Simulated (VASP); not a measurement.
# CdSe (F-43m) in VASP: single point with PBE

Aim: the single point of CdSe with PBE.

All numbers are computed with VASP 6.6.1; they aren't measurements. Logs are shortened: lines on timing, memory, paths and dates and some standing lists are left out, and cuts for length are marked.

## Step 1: The cell of the first run

It takes space group F-43m (No. 216, cubic). The conventional cell has a = 6.196 Å, b = 6.196 Å, c = 6.196 Å, α = 90.00°, β = 90.00°, γ = 90.00°. Within 3.5 Å of Cd (site symmetry -43m) lie 4 Se at 2.68 Å. Within 3.5 Å of Se (site symmetry -43m) lie 4 Cd at 2.68 Å.

## Step 2: Single point, PBE

File INCAR:

```
PREC     = Accurate       # precision mode
ENCUT    = 500            # plane-wave cutoff, eV
EDIFF    = 1E-6           # SCF threshold, eV
ISMEAR   = 0              # smearing method
SIGMA    = 0.02           # smearing width, eV
LREAL    = F              # projectors in reciprocal space
LASPH    = T              # aspherical terms in the spheres
NELM     = 120            # most SCF steps
ALGO     = Normal         # electronic algorithm
ISIF     = 2              # what is computed and relaxed
LWAVE    = F              # write WAVECAR
LCHARG   = F              # write CHGCAR
GGA      = PE             # functional
NBANDS   = 16             # bands
GGA_COMPAT= F
```

File KPOINTS:

```
regular mesh
0
Gamma
  10 10 10
```

File POSCAR:

```
CdSe
1.0
    0.0000000000      3.0982011264      3.0982011264
    3.0982011264      0.0000000000      3.0982011264
    3.0982011264      3.0982011264      0.0000000000
Cd Se
1 1
Direct
    0.0000000000      0.0000000000      0.0000000000
    0.2500000000      0.2500000000      0.2500000000
```

Potentials or basis: VASP PAW PBE potentials, release 64 (Cd, Se).

Started as:

```bash
cat potpaw_PBE.64/Cd/POTCAR potpaw_PBE.64/Se/POTCAR > POTCAR
mpirun -np 1 vasp_std > vasp.out
```

OUTCAR:

```text
PREC = Accurate
   ENCUT = 500
   EDIFF = 1E-6
   ISMEAR = 0
   LREAL = F
   LASPH = T
   NELM = 120
   ISIF = 2
   GGA = PE

 ion  position               nearest neighbor table
   1  0.000  0.000  0.000-   2 2.68   2 2.68   2 2.68   2 2.68
   2  0.250  0.250  0.250-   1 2.68   1 2.68   1 2.68   1 2.68

  LATTYP: Found a face centered cubic cell.
 ALAT       =     6.1964022528

  Lattice vectors:

 A1 = (   0.0000000000,   3.0982011264,   3.0982011264)
 A2 = (   3.0982011264,   0.0000000000,   3.0982011264)
 A3 = (   3.0982011264,   3.0982011264,   0.0000000000)

Analysis of symmetry for initial positions (statically):
=====================================================================
 Subroutine PRICEL returns:
 Original cell was already a primitive cell.

 Routine SETGRP: Setting up the symmetry group for a
 face centered cubic supercell.

 Subroutine GETGRP returns: Found 24 space group operations
 (whereof 24 operations were pure point group operations)
 out of a pool of 48 trial point group operations.

The static configuration has the point symmetry T_d .

Analysis of symmetry for dynamics (positions and initial velocities):
=====================================================================
 Subroutine PRICEL returns:
 Original cell was already a primitive cell.

 Routine SETGRP: Setting up the symmetry group for a
 face centered cubic supercell.

 Subroutine GETGRP returns: Found 24 space group operations
 (whereof 24 operations were pure point group operations)
 out of a pool of 48 trial point group operations.

The dynamic configuration has the point symmetry T_d .

 Subroutine INISYM returns: Found 24 space group operations
 (whereof 24 operations are pure point group operations),
 and found     1 'primitive' translations

----------------------------------------------------------------------------------------

                                     Primitive cell

  volume of cell :      59.4783

  direct lattice vectors                    reciprocal lattice vectors
     0.000000000  3.098201126  3.098201126    -0.161383971  0.161383971  0.161383971
     3.098201126  0.000000000  3.098201126     0.161383971 -0.161383971  0.161383971
     3.098201126  3.098201126  0.000000000     0.161383971  0.161383971 -0.161383971

  length of vectors
     4.381518052  4.381518052  4.381518052     0.279525237  0.279525237  0.279525237

  position of ions in fractional coordinates (direct lattice)
     0.000000000  0.000000000  0.000000000
     0.250000000  0.250000000  0.250000000

  ion indices of the primitive-cell ions
   primitive index   ion index
                 1           1
                 2           2

----------------------------------------------------------------------------------------

 KPOINTS: regular mesh

Automatic generation of k-mesh.
 Grid dimensions read from file:
 generate k-points for:   10   10   10

 Generating k-lattice:

  Cartesian coordinates                     Fractional coordinates (reciprocal lattice)
    -0.016138397  0.016138397  0.016138397     0.100000000  0.000000000  0.000000000
     0.016138397 -0.016138397  0.016138397     0.000000000  0.100000000  0.000000000
     0.016138397  0.016138397 -0.016138397     0.000000000  0.000000000  0.100000000

  Length of vectors
     0.027952524  0.027952524  0.027952524

  Shift w.r.t. Gamma in fractional coordinates (k-lattice)
     0.000000000  0.000000000  0.000000000

 Subroutine IBZKPT returns following result:
 ===========================================

 Found     47 irreducible k-points:

 Following reciprocal coordinates:
            Coordinates               Weight
  0.000000  0.000000  0.000000      1.000000
  0.100000  0.000000  0.000000      8.000000
  0.200000  0.000000  0.000000      8.000000
  0.300000  0.000000  0.000000      8.000000
  0.400000  0.000000  0.000000      8.000000
  0.500000  0.000000  0.000000      4.000000
[... 16 lines left out ...]
  0.300000  0.300000  0.000000      6.000000
  0.400000  0.300000  0.000000     24.000000
 [... further k-points ...]
   k-points           NKPTS =     47   k-points in BZ     NKDIM =     47   number of bands    NBANDS=     16
   number of dos      NEDOS =    301   number of ions     NIONS =      2
   total plane-waves  NPLWV =  32768
   dimension x,y,z NGX =    32 NGY =   32 NGZ =   32
   dimension x,y,z NGXF=    64 NGYF=   64 NGZF=   64
   ions per type =               1   1
   NGX,Y,Z   is equivalent  to a cutoff of  12.14, 12.14, 12.14 a.u.
   NGXF,Y,Z  is equivalent  to a cutoff of  24.28, 24.28, 24.28 a.u.
 SYSTEM =  unknown system
   PREC   = accura    normal or accurate (medium, high low for compatibility)
   ISTART =      0    job   : 0-new  1-cont  2-samecut
   ICHARG =      2    charge: 1-file 2-atom 10-const
   ISPIN  =      1    spin polarized calculation?
   LNONCOLLINEAR =      F non collinear calculations
   LSORBIT =      F    spin-orbit coupling
   LASPH  =      T    aspherical Exc in radial PAW
   ENCUT  =  500.0 eV  36.75 Ry    6.06 a.u.   7.99  7.99  7.99*2*pi/ulx,y,z
   NELM   =    120;   NELMIN=  2; NELMDL= -5     # of ELM steps
   EDIFF  = 0.1E-05   stopping-criterion for ELM
   LREAL  =      F    real-space projection
   EDIFFG = 0.1E-04   stopping-criterion for IOM
   NSW    =      0    number of steps for IOM
   IBRION =     -1    ionic relax: 0-MD 1-quasi-New 2-CG
   NFREE  =      0    steps in history (QN), initial steepest desc. (CG)
   ISIF   =      2    stress and relaxation
   ISYM   =      2    0-nonsym 1-usesym 2-fastsym
   POTIM  = 0.5000    time-step for ionic-motion
   TEBEG  =    0.0;   TEEND  =   0.0 temperature during run
   PSTRESS=    0.0 pullay stress
   NELECT =      18.0000    total number of electrons
   NUPDOWN=      -1.0000    fix difference up-down
   EMIN   =  10.00;   EMAX   =-10.00  energy-range for DOS
   EFERMI =   0.00;   METHOD = LEGACY
   ISMEAR =     0;   SIGMA  =   0.02  broadening in eV -4-tet -1-fermi 0-gaus
   EFERMI_NEDOS =   21; number of points for ismear=-14 and -15
   IALGO  =     38    algorithm
   IMIX   =      4    mixing-type and parameters
     AMIX     =   0.40;   BMIX     =  1.00
     AMIX_MAG =   1.60;   BMIX_MAG =  1.00
  volume/ion in A,a.u.               =      29.74       200.69
  Fermi-wavevector in a.u.,A,eV,Ry     =   1.099122  2.077040 16.436791  1.208070
  Thomas-Fermi vector in A             =   2.235512
   LORBIT       =      0    0 simple, 1 ext, 2 COOP (PROOUT), +10 PAW based schemes
   GGA     = PE    functional components
   LHFCALC =     F    Hartree Fock is set to
   AEXX    =    0.0000 exact exchange contribution
   IVDW    =     0    specifies the selected vdW correction
   LEPSILON=     F    determine dielectric tensor
   LRPA    =     F    only Hartree local field effects (RPA)
 non-spin polarized calculation
 Gauss-broadening in eV      SIGMA  =   0.02
  energy-cutoff  :      500.00
  volume of cell :       59.48
 maximum number of plane-waves:      1524
   NGX = 15   NGY = 15   NGZ = 15

 number of electron      18.0000007 magnetization

 Free energy of the ion-electron system (eV)
  ---------------------------------------------------
  ext. energy  EPLUGINS =         0.00000000
  ---------------------------------------------------
  free energy    TOTEN  =        -5.49989539 eV

  energy without entropy =       -5.49989539  energy(sigma->0) =       -5.49989539

 E-fermi :   0.6266     XC(G=0):  -8.6349

 val. band max:        0.5139966667   @ k =   0.0000   0.0000   0.0000
 cond. band min:       1.0072648705   @ k =   0.0000   0.0000   0.0000
 fundamental gap:      0.4932682037
 Fermi energy:         0.6266204271

 k-point     1 :       0.0000    0.0000    0.0000
  band No.  band energies     occupation
      1     -11.7826      2.00000
      2      -7.2477      2.00000
      3      -7.2477      2.00000
      4      -7.2477      2.00000
      5      -6.9302      2.00000
      6      -6.9302      2.00000
[... 8 lines left out ...]
     15      11.4855      0.00000
     16      11.4855      0.00000

 k-point     2 :       0.1000    0.0000    0.0000
  band No.  band energies     occupation
      1     -11.7520      2.00000
      2      -7.2381      2.00000
      3      -7.2381      2.00000
      4      -7.2194      2.00000
      5      -6.9307      2.00000
      6      -6.9307      2.00000
[... 8 lines left out ...]
     15      10.9153      0.00000
     16      10.9153      0.00000

 k-point     3 :       0.2000    0.0000    0.0000
  band No.  band energies     occupation
      1     -11.6714      2.00000
      2      -7.2143      2.00000
      3      -7.2143      2.00000
      4      -7.1278      2.00000
      5      -6.9302      2.00000
      6      -6.9302      2.00000
[... 8 lines left out ...]
     15      10.4928      0.00000
     16      10.7862      0.00000

 k-point     4 :       0.3000    0.0000    0.0000
  band No.  band energies     occupation
      1     -11.5707      2.00000
      2      -7.1889      2.00000
      3      -7.1889      2.00000
      4      -6.9671      2.00000
      5      -6.9246      2.00000
      6      -6.9246      2.00000
[... 8 lines left out ...]
     15      10.7311      0.00000
     16      10.7311      0.00000
[... 324 lines left out ...]
 k-point    22 :      -0.2000    0.2000    0.0000
  band No.  band energies     occupation
      1     -11.5367      2.00000
      2      -7.1744      2.00000
      3      -7.1614      2.00000
      4      -6.9710      2.00000
      5      -6.9419      2.00000
      6      -6.8743      2.00000
[... 8 lines left out ...]
     15      11.5830      0.00000
     16      12.6761      0.00000

 k-point    23 :       0.3000    0.3000    0.0000
  band No.  band energies     occupation
      1     -11.5022      2.00000
      2      -7.1097      2.00000
      3      -7.1097      2.00000
      4      -7.0694      2.00000
      5      -6.8977      2.00000
      6      -6.8857      2.00000
[... 8 lines left out ...]
     15      12.2115      0.00000
     16      14.0693      0.00000

 k-point    24 :       0.4000    0.3000    0.0000
  band No.  band energies     occupation
      1     -11.4383      2.00000
      2      -7.1017      2.00000
      3      -7.0823      2.00000
      4      -7.0364      2.00000
      5      -6.8926      2.00000
      6      -6.7782      2.00000
[... 8 lines left out ...]
     15      12.5890      0.00000
     16      13.8697      0.00000

 [... further k-points ...]

------------------------ aborting loop because EDIFF is reached ----------------------------------------

  FORCE on cell =-STRESS in cart. coord.  units (eV):
  Direction    XX          YY          ZZ          XY          YZ          ZX
  --------------------------------------------------------------------------------------
  -------------------------------------------------------------------------------------
  Total        0.0870770      0.0870770      0.0870770      0.0000000     -0.0000000     -0.0000000
  in kB        2.3456081      2.3456081      2.3456081      0.0000000     -0.0000000     -0.0000000
  external PRESSURE =       2.3456081 kB  Pullay stress =       0.0000000 kB

 VOLUME and BASIS-vectors are now :
 -----------------------------------------------------------------------------
  energy-cutoff  :      500.00
  volume of cell :       59.48
      direct lattice vectors                 reciprocal lattice vectors
     0.000000000  3.098201126  3.098201126    -0.161383971  0.161383971  0.161383971
     3.098201126  0.000000000  3.098201126     0.161383971 -0.161383971  0.161383971
     3.098201126  3.098201126  0.000000000     0.161383971  0.161383971 -0.161383971

 POSITION                                       TOTAL-FORCE (eV/Angst)
 -----------------------------------------------------------------------------------
      0.00000      0.00000      0.00000         0.000000      0.000000      0.000000
      1.54910      1.54910      1.54910        -0.000000     -0.000000     -0.000000
 -----------------------------------------------------------------------------------
    total drift:                                0.000000      0.000000      0.000000

  FREE ENERGIE OF THE ION-ELECTRON SYSTEM (eV)
  ---------------------------------------------------
  free  energy   TOTEN  =        -5.4998953903 eV

  energy  without entropy=       -5.4998953903  energy(sigma->0) =       -5.49989539
```

Wall time 18 s (1 thread of Intel Xeon (Emerald Rapids), shared host); peak memory 0.2 GiB.

What came out:

```
Free energy            : -5.4999 eV
Pressure               : 0.2 GPa
Band gap on the k mesh : 0.49 eV
```

Levels at points of the mesh, in eV from the valence-band top:
| k point | band 6 | band 7 | band 8 | band 9 | band 10 | band 11 | band 12 | band 13 |
| --- | --- | --- | --- | --- | --- | --- | --- | --- |
| (0.00, 0.00, 0.00) | -7.44 | 0.00 | 0.00 | 0.00 | 0.49 | 5.93 | 5.93 | 5.93 |
| (0.50, 0.00, 0.00) | -7.19 | -4.07 | -0.67 | -0.67 | 2.32 | 6.43 | 6.43 | 7.25 |
| (0.50, 0.50, 0.00) | -7.13 | -3.83 | -1.67 | -1.67 | 3.24 | 3.69 | 8.86 | 9.89 |

Caveat: semilocal functionals underestimate gaps, and a narrow one can read as zero.
